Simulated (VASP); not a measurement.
Runs of VASP 6.6.1 on WF3. The structure is that of space group I4/mmm (No. 139), or close to it. The cells are those of the table. The cell was generated, and may not be a known phase.

```csv
task,spin,cell,cutoff (eV),gap on the mesh (eV),pressure (GPa),moment (μB)
single point,off,"a = 4.315 Å, angles 131.1, 131.1, 71.7°, 4 atoms",520,none,(b),-
relaxation of cell and atoms,collinear,"relaxed from a = 4.315 Å, angles 131.1, 131.1, 71.7°, 4 atoms",600,none,0.1,2.95
single point,collinear,"a = 4.315 Å, angles 131.1, 131.1, 71.7°, 4 atoms",520,none,-11.3,2.99
single point,collinear,"a = 4.121 Å, angles 129.0, 129.0, 74.9°, 4 atoms",520,none,0.2,(a)
```

Alike in all rows: level PBE; potentials or basis VASP PAW PBE potentials, release 64 (W_sv, F); k mesh 6 × 6 × 6; smearing gaussian 0.1 eV.

Question: Estimate the missing entries.

Answer: (a) 2.98; (b) -17.9.

Caveats: spin-orbit coupling is left out, which moves the levels of the heavy elements; the cell stands under tension (at least some runs); an odd number of electrons without spin polarisation forces a metal (at least some runs); a magnetic or distorted state may lie lower (at least some runs); the stress differs along the axes, from -16 to -9 GPa (at least some runs).

A k mesh can miss the band edges, and the runs leave out spin-orbit coupling on W.

A gap of «none» marks levels without a gap at the run's occupations.

Wall-clock times with 4 atoms in the input: PBE single point (3 runs), 14 to 33 s each; PBE cell relaxation, 2.5 min. They ran on one MPI rank of Intel Xeon 6975P-C (Granite Rapids). Launch command: `mpirun -np 1 vasp_std > vasp.out`. This isn't a like-for-like benchmark. The hosts were shared, so the times are rough.
